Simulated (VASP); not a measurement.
# WS2 (P6_3/mmc) in VASP: notebook

The runs below take WS2 through relaxation of the atoms, with PBEsol.

All numbers are computed with VASP 6.6.1; they aren't measurements. Logs are shortened: lines on timing, memory, paths and dates and some standing lists are left out, and cuts for length are marked.

## 1. The cell of the first run

It takes space group P6_3/mmc (No. 194, hexagonal). The conventional cell has a = 3.146 Å, b = 3.146 Å, c = 12.451 Å, α = 90.00°, β = 90.00°, γ = 120.00°. Within 3.2 Å of W (site symmetry -6m2) lie 6 S at 2.38 Å and 6 W at 3.15 Å. Within 3.2 Å of S (site symmetry 3m) lie 3 W at 2.38 Å and 7 S at 3.07 to 3.15 Å.

## 2. Relaxation of the atoms, PBEsol (strain along c alone, the other axes held: -2.0 %)

INCAR reads:

```
SYSTEM = WS2
PREC = Accurate
ENCUT = 520
EDIFF = 1E-6
ISMEAR = 0
SIGMA = 0.02
LREAL = .FALSE.
LASPH = .TRUE.
NELM = 80
ALGO = Normal
ISIF = 2
LWAVE = .FALSE.
LCHARG = .FALSE.
GGA = PS
IBRION = 2
NSW = 60
EDIFFG = -0.008
```

KPOINTS reads:

```
regular mesh
0
G
  12 12 2
  0 0 0
```

POSCAR reads:

```
WS2
1.0
    3.1460836903      0.0000000000      0.0000000000
   -1.5730418452      2.7245883983      0.0000000000
    0.0000000000      0.0000000000     12.4505139927
W S
2 4
Direct
    0.3333333333      0.6666666667      0.2500000000
    0.6666666667      0.3333333333      0.7500000000
    0.3333333333      0.6666666667      0.6266015054
    0.6666666667      0.3333333333      0.1266015054
    0.3333333333      0.6666666667      0.8733984946
    0.6666666667      0.3333333333      0.3733984946
```

Potentials or basis: VASP PAW PBE potentials, release 64 (W_sv, S).

Command:

```console
$ cat potpaw_PBE.64/W_sv/POTCAR potpaw_PBE.64/S/POTCAR > POTCAR
$ mpirun -np 1 vasp_std > vasp.out
```

OUTCAR:

```text
SYSTEM = WS2
   PREC = Accurate
   ENCUT = 520
   EDIFF = 1E-6
   ISMEAR = 0
   LREAL = .FALSE.
   LASPH = .TRUE.
   NELM = 80
   ISIF = 2
   GGA = PS
   IBRION = 2
   NSW = 60
   EDIFFG = -0.008

 ion  position               nearest neighbor table
   1  0.333  0.667  0.250-   4 2.38   6 2.38   4 2.38   6 2.38   4 2.38   6 2.38
   2  0.667  0.333  0.750-   3 2.38   5 2.38   3 2.38   5 2.38   3 2.38   5 2.38
   3  0.333  0.667  0.627-   2 2.38   2 2.38   2 2.38
   4  0.667  0.333  0.127-   1 2.38   1 2.38   1 2.38
   5  0.333  0.667  0.873-   2 2.38   2 2.38   2 2.38
   6  0.667  0.333  0.373-   1 2.38   1 2.38   1 2.38

  LATTYP: Found a hexagonal cell.
 ALAT       =     3.1460836903
 C/A-ratio  =     3.9574643329

  Lattice vectors:

 A1 = (   3.1460836903,   0.0000000000,   0.0000000000)
 A2 = (  -1.5730418452,   2.7245883983,   0.0000000000)
 A3 = (   0.0000000000,   0.0000000000,  12.4505139927)

Analysis of symmetry for initial positions (statically):
=====================================================================
 Subroutine PRICEL returns:
 Original cell was already a primitive cell.

 Routine SETGRP: Setting up the symmetry group for a
 hexagonal supercell.

 Subroutine GETGRP returns: Found 24 space group operations
 (whereof 12 operations were pure point group operations)
 out of a pool of 24 trial point group operations.

The static configuration has the point symmetry D_3d.
 The point group associated with its full space group is D_6h.

Analysis of symmetry for dynamics (positions and initial velocities):
=====================================================================
 Subroutine PRICEL returns:
 Original cell was already a primitive cell.

 Routine SETGRP: Setting up the symmetry group for a
 hexagonal supercell.

 Subroutine GETGRP returns: Found 24 space group operations
 (whereof 12 operations were pure point group operations)
 out of a pool of 24 trial point group operations.

The dynamic configuration has the point symmetry D_3d.
 The point group associated with its full space group is D_6h.

 Subroutine INISYM returns: Found 24 space group operations
 (whereof 12 operations are pure point group operations),
 and found     1 'primitive' translations

----------------------------------------------------------------------------------------

                                     Primitive cell

  volume of cell :     106.7231

  direct lattice vectors                    reciprocal lattice vectors
     3.146083690  0.000000000  0.000000000     0.317855499  0.183513958  0.000000000
    -1.573041845  2.724588398  0.000000000     0.000000000  0.367027915  0.000000000
     0.000000000  0.000000000 12.450513993     0.000000000  0.000000000  0.080317969

  length of vectors
     3.146083690  3.146083690 12.450513993     0.367027915  0.367027915  0.080317969

  position of ions in fractional coordinates (direct lattice)
     0.333333333  0.666666667  0.250000000
     0.666666667  0.333333333  0.750000000
     0.333333333  0.666666667  0.626601505
     0.666666667  0.333333333  0.126601505
     0.333333333  0.666666667  0.873398495
     0.666666667  0.333333333  0.373398495

  ion indices of the primitive-cell ions
   primitive index   ion index
                 1           1
                 2           2
                 3           3
                 4           4
                 5           5
                 6           6

----------------------------------------------------------------------------------------

 KPOINTS: regular mesh

Automatic generation of k-mesh.
 Grid dimensions read from file:
 generate k-points for:   12   12    2

 Generating k-lattice:

  Cartesian coordinates                     Fractional coordinates (reciprocal lattice)
     0.026487958  0.015292830  0.000000000     0.083333333  0.000000000  0.000000000
     0.000000000  0.030585660  0.000000000     0.000000000  0.083333333  0.000000000
     0.000000000  0.000000000  0.040158985     0.000000000  0.000000000  0.500000000

  Length of vectors
     0.030585660  0.030585660  0.040158985

  Shift w.r.t. Gamma in fractional coordinates (k-lattice)
     0.000000000  0.000000000  0.000000000

 Subroutine IBZKPT returns following result:
 ===========================================

 Found     38 irreducible k-points:

 Following reciprocal coordinates:
            Coordinates               Weight
  0.000000  0.000000  0.000000      1.000000
  0.083333  0.000000  0.000000      6.000000
  0.166667  0.000000  0.000000      6.000000
  0.250000 -0.000000  0.000000      6.000000
  0.333333 -0.000000  0.000000      6.000000
  0.416667 -0.000000  0.000000      6.000000
[... 16 lines left out ...]
  0.250000 -0.000000  0.500000      6.000000
  0.333333 -0.000000  0.500000      6.000000
 [... further k-points ...]
   k-points           NKPTS =     38   k-points in BZ     NKDIM =     38   number of bands    NBANDS=     31
   number of dos      NEDOS =    301   number of ions     NIONS =      6
   total plane-waves  NPLWV =  55296
   dimension x,y,z NGX =    24 NGY =   24 NGZ =   96
   dimension x,y,z NGXF=    48 NGYF=   48 NGZF=  192
   ions per type =               2   4
   NGX,Y,Z   is equivalent  to a cutoff of  12.68, 12.68, 12.82 a.u.
   NGXF,Y,Z  is equivalent  to a cutoff of  25.36, 25.36, 25.64 a.u.
 SYSTEM =  WS2
   PREC   = accura    normal or accurate (medium, high low for compatibility)
   ISTART =      0    job   : 0-new  1-cont  2-samecut
   ICHARG =      2    charge: 1-file 2-atom 10-const
   ISPIN  =      1    spin polarized calculation?
   LNONCOLLINEAR =      F non collinear calculations
   LSORBIT =      F    spin-orbit coupling
   LASPH  =      T    aspherical Exc in radial PAW
   ENCUT  =  520.0 eV  38.22 Ry    6.18 a.u.   5.85  5.85 23.15*2*pi/ulx,y,z
   NELM   =     80;   NELMIN=  2; NELMDL= -5     # of ELM steps
   EDIFF  = 0.1E-05   stopping-criterion for ELM
   LREAL  =      F    real-space projection
   EDIFFG = -.8E-02   stopping-criterion for IOM
   NSW    =     60    number of steps for IOM
   IBRION =      2    ionic relax: 0-MD 1-quasi-New 2-CG
   NFREE  =      1    steps in history (QN), initial steepest desc. (CG)
   ISIF   =      2    stress and relaxation
   ISYM   =      2    0-nonsym 1-usesym 2-fastsym
   POTIM  = 0.5000    time-step for ionic-motion
   TEBEG  =    0.0;   TEEND  =   0.0 temperature during run
   PSTRESS=    0.0 pullay stress
   NELECT =      52.0000    total number of electrons
   NUPDOWN=      -1.0000    fix difference up-down
   EMIN   =  10.00;   EMAX   =-10.00  energy-range for DOS
   EFERMI =   0.00;   METHOD = LEGACY
   ISMEAR =     0;   SIGMA  =   0.02  broadening in eV -4-tet -1-fermi 0-gaus
   EFERMI_NEDOS =   21; number of points for ismear=-14 and -15
   IALGO  =     38    algorithm
   IMIX   =      4    mixing-type and parameters
     AMIX     =   0.40;   BMIX     =  1.00
     AMIX_MAG =   1.60;   BMIX_MAG =  1.00
  volume/ion in A,a.u.               =      17.79       120.03
  Fermi-wavevector in a.u.,A,eV,Ry     =   1.288219  2.434381 22.578989  1.659509
  Thomas-Fermi vector in A             =   2.420186
   LORBIT       =      0    0 simple, 1 ext, 2 COOP (PROOUT), +10 PAW based schemes
   GGA     = PS    functional components
   LHFCALC =     F    Hartree Fock is set to
   AEXX    =    0.0000 exact exchange contribution
   IVDW    =     0    specifies the selected vdW correction
   LEPSILON=     F    determine dielectric tensor
   LRPA    =     F    only Hartree local field effects (RPA)
 conjugate gradient relaxation of ions
 non-spin polarized calculation
 Gauss-broadening in eV      SIGMA  =   0.02
  energy-cutoff  :      520.00
  volume of cell :      106.72
 maximum number of plane-waves:      2898
 NGX is ok and might be reduce to    24
   NGX = 11   NGY = 11   NGZ = 47

--------------------------------------- Ionic step        1  -------------------------------------------

 number of electron      51.9999994 magnetization

 Free energy of the ion-electron system (eV)
  ---------------------------------------------------
  ext. energy  EPLUGINS =         0.00000000
  ---------------------------------------------------
  free energy    TOTEN  =       -50.50915289 eV

  energy without entropy =      -50.50915289  energy(sigma->0) =      -50.50915289

------------------------ aborting loop because EDIFF is reached ----------------------------------------

  FORCE on cell =-STRESS in cart. coord.  units (eV):
  Direction    XX          YY          ZZ          XY          YZ          ZX
  --------------------------------------------------------------------------------------
  -------------------------------------------------------------------------------------
  Total        1.6379771      1.6379771      4.2931660     -0.0000000     -0.0000000      0.0000000
  in kB       24.5900810     24.5900810     64.4510216     -0.0000000     -0.0000000      0.0000000
  external PRESSURE =      37.8770612 kB  Pullay stress =       0.0000000 kB
[... 65 lines left out ...]
  energy  without entropy=      -50.5506838688  energy(sigma->0) =      -50.55068387

--------------------------------------- Ionic step        3  -------------------------------------------

 number of electron      51.9999996 magnetization

 Free energy of the ion-electron system (eV)
  ---------------------------------------------------
  ext. energy  EPLUGINS =         0.00000000
  ---------------------------------------------------
  free energy    TOTEN  =       -50.55072372 eV

  energy without entropy =      -50.55072372  energy(sigma->0) =      -50.55072372

 E-fermi :   7.4182     XC(G=0): -11.0849

 val. band max:        7.2820820038   @ k =   0.0000   0.0000   0.0000
 cond. band min:       8.2921564955   @ k =   0.1667   0.1667   0.0000
 fundamental gap:      1.0100744917
 Fermi energy:         7.4181922803

 k-point     1 :       0.0000    0.0000    0.0000
  band No.  band energies     occupation
      1     -67.2123      2.00000
      2     -67.2123      2.00000
      3     -31.4904      2.00000
      4     -31.4904      2.00000
      5     -31.2965      2.00000
      6     -31.2965      2.00000
[... 805 lines left out ...]
     30       9.3445      0.00000
     31      10.5668      0.00000

 [... further k-points ...]

------------------------ aborting loop because EDIFF is reached ----------------------------------------

  FORCE on cell =-STRESS in cart. coord.  units (eV):
  Direction    XX          YY          ZZ          XY          YZ          ZX
  --------------------------------------------------------------------------------------
  -------------------------------------------------------------------------------------
  Total        0.0978109      0.0978109      0.2996878     -0.0000000      0.0000000      0.0000000
  in kB        1.4683825      1.4683825      4.4990540     -0.0000000      0.0000000      0.0000000
  external PRESSURE =       2.4786064 kB  Pullay stress =       0.0000000 kB
[... 21 lines left out ...]
  FREE ENERGIE OF THE ION-ELECTRON SYSTEM (eV)
  ---------------------------------------------------
  free  energy   TOTEN  =       -50.5507237245 eV

  energy  without entropy=      -50.5507237245  energy(sigma->0) =      -50.55072372

 reached required accuracy - stopping structural energy minimisation
```

Run time: 4.3 min. Hardware: 1 thread of Oxide Virtual Turin-like, shared host; peak memory 0.25 GiB.

What came out:

```yaml
Free_energy: -50.5507 eV
Energy_gained_by_relaxing: 6.9 meV/atom
Ionic_steps: 3
Pressure_after_relaxing: 0.2 GPa
Band_gap_on_the_k_mesh: 1.01 eV (least direct gap 1.85 eV)
```

Stress tensor (GPa, compression positive):
```
0.15 0.00 0.00
0.00 0.15 0.00
0.00 0.00 0.45
```

The path:
```tsv
step	energy change (eV)	largest force (eV/Å)	pressure (GPa)
1	0.0000	0.6712	3.79
2	-0.0415	0.0199	0.14
3	-0.0416	0.0003	0.25
```

Final structure:
```yaml
crystal:
  lattice:
    - [3.14608, 0.00000, 0.00000]
    - [-1.57304, 2.72459, 0.00000]
    - [0.00000, 0.00000, 12.45051]
  atoms:
    - { symbol: W, position: [0.33333, 0.66667, 0.25000] }
    - { symbol: W, position: [0.66667, 0.33333, 0.75000] }
    - { symbol: S, position: [0.33333, 0.66667, 0.62408] }
    - { symbol: S, position: [0.66667, 0.33333, 0.12408] }
    - { symbol: S, position: [0.33333, 0.66667, 0.87592] }
    - { symbol: S, position: [0.66667, 0.33333, 0.37592] }
```

Caveat: the cell differs from its parent crystal (strain along c alone, the other axes held: -2.0 %); the PAW data sets were made with another functional, which shifts forces and pressure a little; spin-orbit coupling is left out, which moves the levels of the heavy elements; this functional lacks dispersion, which binds the layers, so the pressure and a relaxed spacing across them are unreliable. A k mesh can miss the band edges.

(Continued in part 2 of 2.)
